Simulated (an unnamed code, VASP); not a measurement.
CsCl in VASP and in the unnamed code

```
Cs Cl
1.0
    -0.03510    3.49245    3.49245
     3.49245   -0.03510    3.49245
     3.49245    3.49245   -0.03510
Cs Cl
1 1
Direct
  0.00000 0.00000 0.00000
  0.50000 0.50000 0.50000
```

Change from the starting cell: equal xy, yz and zx shear strains of -1 %, crystal datasets.

Alike in both runs: task electric field gradients; functional LDA; k mesh 6 × 6 × 6; occupations fermi-dirac, width 0.02 eV; no spin polarisation.

|  | VASP | unnamed code |
| --- | --- | --- |
| version | VASP 6.6.1 | unnamed code |
| potentials or method | VASP PAW LDA potentials, release 64 (Cs_sv, Cl), cutoff 400 eV | all-electron PAW with datasets made for the crystal, scalar-relativistic |

|  | VASP | unnamed code | unnamed code less VASP |
| --- | --- | --- | --- |
| gap on the k mesh at the Fermi level (eV) | 4.47 | 4.47 | -0.001 |
| pressure (GPa) | -1.7 | -1.7 | -0.02 |
| size of Vzz on the site where it differs most (V/Å²) | 4.5 | 4.8 | +0.21 |

LDA's correlation is that of Perdew and Zunger in VASP and of Perdew and Wang (1992) in the unnamed code. The unnamed code ran all-electron here, and VASP with PAW potentials.

Neither program's run includes spin-orbit coupling.

How long it took:

- unnamed code: 5.3 s of wall time on 1 thread of an Arm Neoverse V2, started by `dft run input.yaml --threads 1 --pin off --max-ram 3072MiB --backend cpu --events-out ev --progress --plain --runs-dir out`.

Each time is that of a single run on a shared host, so it is rough. A run may also have computed things that aren't shown. The unnamed code was a development build.
